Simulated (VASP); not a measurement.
# LaZn2Re2 (I4/mmm) in VASP: relaxation of cell and atoms with r2SCAN

Aim: the relaxation of cell and atoms of LaZn2Re2 with r2SCAN.

All numbers are computed with VASP 6.6.1; they aren't measurements. Logs are shortened: lines on timing, memory, paths and dates and some standing lists are left out, and cuts for length are marked.

**1. The cell of the first run**

Symmetry: I4/mmm, No. 139, tetragonal system. The conventional cell has a = 4.253 Å, b = 4.253 Å, c = 10.915 Å, α = 90.00°, β = 90.00°, γ = 90.00°. Re (site symmetry -4m2) has 4 Zn at 2.54 Å and 4 Re at 3.01 Å and 4 La at 3.46 Å within 3.5 Å. La (site symmetry 4/mmm) has 10 Zn at 3.29 to 4.13 Å and 8 Re at 3.46 Å and 4 La at 4.25 Å within 4.3 Å. Within 3.4 Å of Zn (site symmetry 4mm) lie 4 Re at 2.54 Å and 1 Zn at 2.66 Å and 4 La at 3.29 Å.

**2. Relaxation of cell and atoms, r2SCAN**

POSCAR reads:

```
LaZn2Re2
1.0
    0.0000000000      4.2532298000      0.0000000000
    4.2532298000      0.0000000000      0.0000000000
    2.1266149000      2.1266149000     -5.4577494200
Re La Zn
2 1 2
Direct
    0.7500000000      0.2500000000      0.5000000000
    0.2500000000      0.7500000000      0.5000000000
    0.0000000000      0.0000000000      0.0000000000
    0.3780000000      0.3780000000      0.2440000000
    0.6220000000      0.6220000000      0.7560000000
```

INCAR.step1 reads:

```
  ALGO = Normal
  EDIFF = 1E-4
  ENCUT = 600
  GGA = PE
  ISMEAR = -1
  LASPH = T
  LCHARG = F
  LREAL = F
  LWAVE = T
  NELM = 100
  PREC = Accurate
  SIGMA = 0.1
```

INCAR.step2 reads:

```
  ALGO = Normal
  EDIFF = 1E-6
  EDIFFG = -0.01
  ENCUT = 600
  IBRION = 2
  ISIF = 3
  ISMEAR = -1
  ISTART = 1
  LASPH = T
  LCHARG = F
  LMIXTAU = T
  LREAL = F
  LWAVE = F
  METAGGA = R2SCAN
  NELM = 100
  NSW = 60
  PREC = Accurate
  SIGMA = 0.1
```

KPOINTS reads:

```
k-points
0
Gamma
  5 5 5
```

Potentials or basis: VASP PAW PBE potentials, release 64 (Re, La, Zn).

The run is started by

```console
> cat potpaw_PBE.64/Re/POTCAR potpaw_PBE.64/La/POTCAR potpaw_PBE.64/Zn/POTCAR > POTCAR
> cp INCAR.step1 INCAR
> mpirun -np 1 vasp_std > vasp.out
> cp INCAR.step2 INCAR
> mpirun -np 1 vasp_std > vasp.out
```

OUTCAR:

```text
EDIFF = 1E-6
   EDIFFG = -0.01
   ENCUT = 600
   IBRION = 2
   ISIF = 3
   ISMEAR = -1
   ISTART = 1
   LASPH = T
   LREAL = F
   METAGGA = R2SCAN
   NELM = 100
   NSW = 60
   PREC = Accurate

 ion  position               nearest neighbor table
   1  0.750  0.250  0.500-   4 2.54   4 2.54   5 2.54   5 2.54   2 3.01   2 3.01   2 3.01   2 3.01
                             3 3.46   3 3.46   3 3.46   3 3.46
   2  0.250  0.750  0.500-   4 2.54   4 2.54   5 2.54   5 2.54   1 3.01   1 3.01   1 3.01   1 3.01
                             3 3.46   3 3.46   3 3.46   3 3.46
   3  0.000  0.000  0.000-   5 3.29   5 3.29   5 3.29   4 3.29   5 3.29   4 3.29   4 3.29   4 3.29
                             2 3.46   1 3.46   2 3.46   1 3.46   1 3.46   2 3.46   2 3.46   1 3.46
   4  0.378  0.378  0.244-   1 2.54   2 2.54   2 2.54   1 2.54   5 2.66   3 3.29   3 3.29   3 3.29
                             3 3.29
   5  0.622  0.622  0.756-   2 2.54   1 2.54   1 2.54   2 2.54   4 2.66   3 3.29   3 3.29   3 3.29
                             3 3.29

  LATTYP: Found a body centered tetragonal cell.
 ALAT       =     4.2532298000
 C/A-ratio  =     2.5664023232

  Lattice vectors:

 A1 = (  -2.1266149000,   2.1266149000,   5.4577494200)
 A2 = (   2.1266149000,  -2.1266149000,   5.4577494200)
 A3 = (   2.1266149000,   2.1266149000,  -5.4577494200)

Analysis of symmetry for initial positions (statically):
=====================================================================
 Subroutine PRICEL returns:
 Original cell was already a primitive cell.

 Routine SETGRP: Setting up the symmetry group for a
 body centered tetragonal supercell.

 Subroutine GETGRP returns: Found 16 space group operations
 (whereof 16 operations were pure point group operations)
 out of a pool of 16 trial point group operations.

The static configuration has the point symmetry D_4h.

Analysis of symmetry for dynamics (positions and initial velocities):
=====================================================================
 Subroutine PRICEL returns:
 Original cell was already a primitive cell.

 Routine SETGRP: Setting up the symmetry group for a
 body centered tetragonal supercell.

 Subroutine GETGRP returns: Found 16 space group operations
 (whereof 16 operations were pure point group operations)
 out of a pool of 16 trial point group operations.

The dynamic configuration has the point symmetry D_4h.

 Subroutine INISYM returns: Found 16 space group operations
 (whereof 16 operations are pure point group operations),
 and found     1 'primitive' translations

----------------------------------------------------------------------------------------

                                     Primitive cell

  volume of cell :      98.7305

  direct lattice vectors                    reciprocal lattice vectors
     0.000000000  4.253229800  0.000000000     0.000000000  0.235115441  0.091612854
     4.253229800  0.000000000  0.000000000     0.235115441  0.000000000  0.091612854
     2.126614900  2.126614900 -5.457749420     0.000000000  0.000000000 -0.183225708

  length of vectors
     4.253229800  4.253229800  6.231533567     0.252333481  0.252333481  0.183225708

  position of ions in fractional coordinates (direct lattice)
     0.750000000  0.250000000  0.500000000
     0.250000000  0.750000000  0.500000000
     0.000000000  0.000000000  0.000000000
     0.378000000  0.378000000  0.244000000
     0.622000000  0.622000000  0.756000000

  ion indices of the primitive-cell ions
   primitive index   ion index
                 1           1
                 2           2
                 3           3
                 4           4
                 5           5

----------------------------------------------------------------------------------------

 KPOINTS: k-points

Automatic generation of k-mesh.
 Grid dimensions read from file:
 generate k-points for:    5    5    5

 Generating k-lattice:

  Cartesian coordinates                     Fractional coordinates (reciprocal lattice)
     0.000000000  0.047023088  0.018322571     0.200000000  0.000000000 -0.000000000
     0.047023088  0.000000000  0.018322571     0.000000000  0.200000000 -0.000000000
     0.000000000  0.000000000 -0.036645142     0.000000000  0.000000000  0.200000000

  Length of vectors
     0.050466696  0.050466696  0.036645142

  Shift w.r.t. Gamma in fractional coordinates (k-lattice)
     0.000000000  0.000000000  0.000000000

 Subroutine IBZKPT returns following result:
 ===========================================

 Found     18 irreducible k-points:

 Following reciprocal coordinates:
            Coordinates               Weight
  0.000000  0.000000  0.000000      1.000000
  0.200000  0.000000 -0.000000      8.000000
  0.400000  0.000000 -0.000000      8.000000
  0.200000  0.200000 -0.000000      8.000000
  0.400000  0.200000 -0.000000     16.000000
 -0.400000  0.200000 -0.000000     16.000000
[... 10 lines left out ...]
  0.000000  0.000000  0.400000      2.000000
 -0.200000  0.000000  0.400000      4.000000
   k-points           NKPTS =     18   k-points in BZ     NKDIM =     18   number of bands    NBANDS=     29
   number of dos      NEDOS =    301   number of ions     NIONS =      5
   total plane-waves  NPLWV =  64800
   dimension x,y,z NGX =    36 NGY =   36 NGZ =   50
   dimension x,y,z NGXF=    72 NGYF=   72 NGZF=  100
   ions per type =               2   1   2
   NGX,Y,Z   is equivalent  to a cutoff of  14.07, 14.07, 13.34 a.u.
   NGXF,Y,Z  is equivalent  to a cutoff of  28.14, 28.14, 26.68 a.u.
 SYSTEM =  unknown system
   PREC   = accura    normal or accurate (medium, high low for compatibility)
   ISTART =      1    job   : 0-new  1-cont  2-samecut
   ICHARG =      0    charge: 1-file 2-atom 10-const
   ISPIN  =      1    spin polarized calculation?
   LNONCOLLINEAR =      F non collinear calculations
   LSORBIT =      F    spin-orbit coupling
   LASPH  =      T    aspherical Exc in radial PAW
   ENCUT  =  600.0 eV  44.10 Ry    6.64 a.u.   8.49  8.49 12.45*2*pi/ulx,y,z
   NELM   =    100;   NELMIN=  2; NELMDL=  0     # of ELM steps
   EDIFF  = 0.1E-05   stopping-criterion for ELM
   LREAL  =      F    real-space projection
   EDIFFG = -.1E-01   stopping-criterion for IOM
   NSW    =     60    number of steps for IOM
   IBRION =      2    ionic relax: 0-MD 1-quasi-New 2-CG
   NFREE  =      1    steps in history (QN), initial steepest desc. (CG)
   ISIF   =      3    stress and relaxation
   ISYM   =      2    0-nonsym 1-usesym 2-fastsym
   POTIM  = 0.5000    time-step for ionic-motion
   TEBEG  =    0.0;   TEEND  =   0.0 temperature during run
   PSTRESS=    0.0 pullay stress
   NELECT =      49.0000    total number of electrons
   NUPDOWN=      -1.0000    fix difference up-down
   EMIN   =  10.00;   EMAX   =-10.00  energy-range for DOS
   EFERMI =   0.00;   METHOD = LEGACY
   ISMEAR =    -1;   SIGMA  =   0.10  broadening in eV -4-tet -1-fermi 0-gaus
   EFERMI_NEDOS =   21; number of points for ismear=-14 and -15
   IALGO  =     38    algorithm
   IMIX   =      4    mixing-type and parameters
     AMIX     =   0.40;   BMIX     =  1.00
     AMIX_MAG =   1.60;   BMIX_MAG =  1.00
  volume/ion in A,a.u.               =      19.75       133.25
  Fermi-wavevector in a.u.,A,eV,Ry     =   1.296153  2.449375 22.857976  1.680014
  Thomas-Fermi vector in A             =   2.427628
   LORBIT       =      0    0 simple, 1 ext, 2 COOP (PROOUT), +10 PAW based schemes
   METAGGA = R2SCAN    functional components
   LHFCALC =     F    Hartree Fock is set to
   AEXX    =    0.0000 exact exchange contribution
   IVDW    =     0    specifies the selected vdW correction
   LEPSILON=     F    determine dielectric tensor
   LRPA    =     F    only Hartree local field effects (RPA)
 conjugate gradient relaxation of ions
 non-spin polarized calculation
  energy-cutoff  :      600.00
  volume of cell :       98.73
 maximum number of plane-waves:      3323
 NGX is ok and might be reduce to    36

--------------------------------------- Ionic step        1  -------------------------------------------

 number of electron      49.0000005 magnetization

 Free energy of the ion-electron system (eV)
  ---------------------------------------------------
  ext. energy  EPLUGINS =         0.00000000
  ---------------------------------------------------
  free energy    TOTEN  =      -150.67856320 eV

  energy without entropy =     -150.50311770  energy(sigma->0) =     -150.59084045

------------------------ aborting loop because EDIFF is reached ----------------------------------------

  FORCE on cell =-STRESS in cart. coord.  units (eV):
  Direction    XX          YY          ZZ          XY          YZ          ZX
  --------------------------------------------------------------------------------------
  -------------------------------------------------------------------------------------
  Total       -5.9315854     -5.9315854      1.7300902      0.0000000      0.0000000     -0.0000000
  in kB      -96.2565036    -96.2565036     28.0755357      0.0000000      0.0000000     -0.0000000
  external PRESSURE =     -54.8124905 kB  Pullay stress =       0.0000000 kB
[... 98 lines left out ...]
  FREE ENERGIE OF THE ION-ELECTRON SYSTEM (eV)
  ---------------------------------------------------
  free  energy   TOTEN  =      -151.1545751367 eV

  energy  without entropy=     -151.0227929976  energy(sigma->0) =     -151.08868407

[... ionic steps 4 to 10 ...]

--------------------------------------- Ionic step       11  -------------------------------------------

 number of electron      49.0000016 magnetization

------------------------ aborting loop because EDIFF is reached ----------------------------------------

  FORCE on cell =-STRESS in cart. coord.  units (eV):
  Direction    XX          YY          ZZ          XY          YZ          ZX
  --------------------------------------------------------------------------------------
  -------------------------------------------------------------------------------------
  Total        0.0896230      0.0896230      0.1291986      0.0000000      0.0000000      0.0000000
  in kB        1.5759311      1.5759311      2.2718287      0.0000000      0.0000000      0.0000000
  external PRESSURE =       1.8078970 kB  Pullay stress =       0.0000000 kB
[... 63 lines left out ...]
  energy  without entropy=     -151.9948837783  energy(sigma->0) =     -152.03621723

--------------------------------------- Ionic step       13  -------------------------------------------

 number of electron      49.0000016 magnetization

 Free energy of the ion-electron system (eV)
  ---------------------------------------------------
  ext. energy  EPLUGINS =         0.00000000
  ---------------------------------------------------
  free energy    TOTEN  =      -152.07763483 eV

  energy without entropy =     -151.99489846  energy(sigma->0) =     -152.03626664

 E-fermi :   6.5633     XC(G=0): -12.8134

 val. band max:        6.5530859084   @ k =   0.4000   0.0000  -0.0000
 cond. band min:       6.5649702575   @ k =   0.4000   0.0000   0.2000
 fundamental gap:      0.0118843491
 Fermi energy:         6.5632862413

 k-point     1 :       0.0000    0.0000    0.0000
  band No.  band energies     occupation
      1     -26.8590      2.00000
      2     -10.2226      2.00000
      3     -10.0294      2.00000
      4     -10.0294      2.00000
      5      -2.5609      2.00000
      6      -1.1804      2.00000
[... 597 lines left out ...]
  FREE ENERGIE OF THE ION-ELECTRON SYSTEM (eV)
  ---------------------------------------------------
  free  energy   TOTEN  =      -152.0776348280 eV

  energy  without entropy=     -151.9948984565  energy(sigma->0) =     -152.03626664

 reached required accuracy - stopping structural energy minimisation
```

Run time: 51 min. Hardware: 1 thread of Intel Xeon 6975P-C (Granite Rapids), shared host; peak memory 0.32 GiB.

Results:

```yaml
Free_energy: -152.0776 eV
Relaxed_volume: 18.25 Å³/atom
Relaxed_cell: a = 3.841 Å, b = 3.841 Å, c = 6.755 Å, α = 73.48°, β = 73.48°, γ = 90.00°
Space_group_after_relaxing_to_0.1_Å: I4/mmm (No. 139)
Energy_gained_by_relaxing: 279.8 meV/atom
Ionic_steps: 13
Pressure_after_relaxing: 0.0 GPa
Largest_force_after_relaxing: 0.004 eV/Å
Band_gap_on_the_k_mesh: zero (an odd number of electrons rules out a gap without spin polarisation)
```

Forces in eV/Å, atoms in the order of the input:
```
Re   0.000  0.000  0.000
Re   0.000  0.000  0.000
La   0.000  0.000  0.000
Zn   0.000  0.000  0.004
Zn   0.000  0.000 -0.004
```

The path:
```tsv
step	energy change (eV)	largest force (eV/Å)	pressure (GPa)	volume (Å³)
1	0.0000	0.9491	-5.48	98.73
2	-0.4734	2.0655	8.32	89.22
3	-0.4760	2.2032	10.38	88.22
4	-0.7250	2.0965	10.52	87.55
5	-1.1452	0.8955	13.21	85.17
6	-1.3712	0.2997	3.96	89.17
7	-1.3983	0.0178	-0.52	91.53
8	-1.3987	0.0451	-0.08	91.29
9	-1.3986	0.0597	0.13	91.16
10	-1.3988	0.0515	0.15	91.15
11	-1.3990	0.0285	0.18	91.12
12	-1.3990	0.0191	0.18	91.10
13	-1.3991	0.0039	-0.01	91.23
```

Final structure:
```
Re La Zn
1.0
     0.00000    3.84054    0.00000
     3.84054    0.00000    0.00000
     1.92027    1.92027   -6.18512
Re La Zn
2 1 2
Direct
  0.75000 0.25000 0.50000
  0.25000 0.75000 0.50000
  0.00000 0.00000 0.00000
  0.39522 0.39522 0.20956
  0.60478 0.60478 0.79044
```

Levels at points of the mesh, in eV from the Fermi level:
```csv
k point,band 21,band 22,band 23,band 24,band 25,band 26,band 27,band 28
"(0.00, 0.00, 0.00)",-2.39,-1.46,-0.06,0.16,1.07,1.07,1.48,1.48
```

Caveat: the PAW data sets were made with another functional, which shifts forces and pressure a little; spin-orbit coupling is left out, which moves the levels of the heavy elements.
